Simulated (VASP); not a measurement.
GaAs, 2 atoms in the cell. It takes space group R3m (No. 160, trigonal). Conventional cell: a = 3.998 Å, b = 3.998 Å, c = 9.793 Å, α = 90.00°, β = 90.00°, γ = 120.00°. Ga (site symmetry 3m) has 4 As at 2.43 to 2.50 Å within 3.2 Å. Within 3.2 Å of As (site symmetry 3m) lie 4 Ga at 2.43 to 2.50 Å. 

| Quantity | Value |
| --- | --- |
| Program | VASP 6.6.1 |
| Task | relaxation of the atoms |
| Functional | HSE06 |
| Potentials or basis | VASP PAW PBE potentials, release 64 (Ga_d, As) |
| Cutoff | 450 eV |
| k mesh | 2 × 2 × 2 |
| Occupations | fermi-dirac, width 0.1 eV |
| Spin | no spin polarisation |
| Dipole correction | no |
| Grid for exact exchange (PRECFOCK) | Normal |
| Further INCAR settings | ALGO = Normal; EDIFF = 1e-07; IBRION = 2; EDIFFG = -0.005; NSW = 28 |
| Share of exact exchange | 0.25 |
| Screening parameter | 0.2079 1/Å |

Potentials or basis: VASP PAW PBE potentials, release 64 (Ga_d, As).

Launch:

```bash
$ cat potpaw_PBE.64/Ga_d/POTCAR potpaw_PBE.64/As/POTCAR > POTCAR
$ cp INCAR.step1 INCAR
$ mpirun -np 1 vasp_std > vasp.out
$ cp INCAR.step2 INCAR
$ mpirun -np 1 vasp_std > vasp.out
```

Hardware: 1 thread of Intel Xeon 8481C, with other jobs on the host.

Estimate the wall time of this run.

It took 3 min on 1 thread of Intel Xeon 8481C, with other jobs on the host, peak memory 0.27 GiB. Counts: k points 4, ion steps 3.
